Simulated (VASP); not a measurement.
# K16Li (a cell with a defect): single point with LDA

System: K16Li (a cell with a defect).

```xyz
17
Lattice="8.9520 0.0000 0.0000 0.0000 8.9520 0.0000 0.0000 0.0000 8.9520" Properties=species:S:1:pos:R:3 pbc="T T T"
K    -1.7339    0.5081    0.8235
K     4.2901    0.2606    0.1770
K     0.0702    3.9724    0.4042
K    -0.9775   -0.1317    4.1355
K     2.4265    2.4537    2.5760
K     3.3990    4.5559   -0.7548
K     4.4653   -2.2689    4.1244
K     5.7208    3.7086    1.4099
K     1.3485    4.6488    4.3633
K     1.5193    7.5693    2.1912
K     2.0884    1.6913    5.9078
K     6.0646    4.0005    4.3060
K     6.9328    6.3728    1.3298
K     7.1538    1.2089    6.4576
K     1.2057    7.9274    7.3264
K     6.8789    5.9331    7.2550
Li    4.7523    0.5616    3.8866
```

```json
{
  "Program": "VASP 6.6.1",
  "Task": "single point",
  "Functional": "LDA",
  "Potentials or basis": "VASP PAW LDA potentials, release 64 (K_sv, Li_sv)",
  "Cutoff": "520 eV",
  "k mesh": "1 × 1 × 1",
  "Occupations": "fermi-dirac, width 0.15 eV",
  "Spin": "no spin polarisation",
  "Dipole correction": "no",
  "Further INCAR settings": "LREAL = Auto; ALGO = Normal; EDIFF = 1e-06; NBANDS = 88"
}
```

```
Largest force          : 1.031 eV/Å
Band gap on the k mesh : zero (an odd number of electrons rules out a gap without spin polarisation)
```

Forces in eV/Å, atoms in the order of the input:
```
K    0.617  0.476  0.189
K   -0.499 -0.187 -0.285
K    0.443 -0.375 -0.257
K    0.258 -0.367 -0.439
K   -0.031 -0.382 -0.458
K   -0.080  0.225 -0.316
K   -0.334  0.108  0.299
K   -0.348 -0.828 -0.260
K   -0.589  0.505  0.419
K    0.319 -0.089 -0.165
K    0.383  0.090  0.275
K    0.276 -0.546  0.718
K   -0.028  0.566  0.538
K   -0.531  0.665  0.582
K    0.129 -0.508  0.079
K   -0.006  0.144 -0.770
Li   0.024  0.504 -0.149
```

Levels at points of the mesh, in eV from the Fermi level:
```
           k point  band 68  band 69  band 70  band 71  band 72  band 73  band 74  band 75  band 76  band 77
(0.00, 0.00, 0.00)    -1.10    -1.03    -1.00    -0.95    -0.86     0.10     0.11     0.15     0.24     0.28
```

Run time: 89 s on 1 thread of Intel Xeon 8481C, with other jobs on the host, peak memory 0.48 GiB.

Caveat: the k points lie up to 0.70 Å⁻¹ apart, too coarse for converged energies and pressures of a metal; the atoms stand as in a frame of molecular dynamics.
